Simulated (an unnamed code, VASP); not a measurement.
BiPt: VASP beside the unnamed code

```xyz
4
Lattice="4.3293 0.0000 0.0000 -2.1647 3.7493 0.0000 0.0000 0.0000 5.5082" Properties=species:S:1:pos:R:3 pbc="T T T"
Bi    0.0000    2.4995    1.3771
Bi    2.1647    1.2498    4.1312
Pt    0.0000    0.0000    0.0000
Pt    0.0000    0.0000    2.7541
```

Change from the starting cell: volume scaled by 1.01, PAW files.

Alike in both runs: task electric field gradients; functional LDA; k mesh 9 × 9 × 6; occupations fermi-dirac, width 0.05 eV; no spin polarisation.

|  | VASP | unnamed code |
| --- | --- | --- |
| version | VASP 6.6.1 | unnamed code |
| potentials or method | VASP PAW LDA potentials, release 64 (Bi_d, Pt_sv_GW) | PAW with the unnamed code's default frozen-core files, scalar-relativistic |
| plane-wave cutoff (eV) | 430 | 420 |
| valence electrons in the cell | 66 | 66 |

The unnamed code gave:

* size of Vzz on the site where it differs most (V/Å²): 108.5

Q: Which values does VASP return?

A: Size of Vzz on the site where it differs most (V/Å²): 169.8.

LDA's correlation is that of Perdew and Zunger in VASP and of Perdew and Wang (1992) in the unnamed code.

Spin-orbit coupling is off throughout.

Run times:

- unnamed code: 14 s of wall time on 1 thread of an Arm Neoverse V2, started by `dft run input.yaml --threads 1 --pin off --max-ram 4096MiB --backend cpu --events-out ev --progress --plain --runs-dir out`.

Each time is that of a single run on a host shared with other jobs, which can slow it. A time includes anything else that the run computed. The unnamed code was a development build.
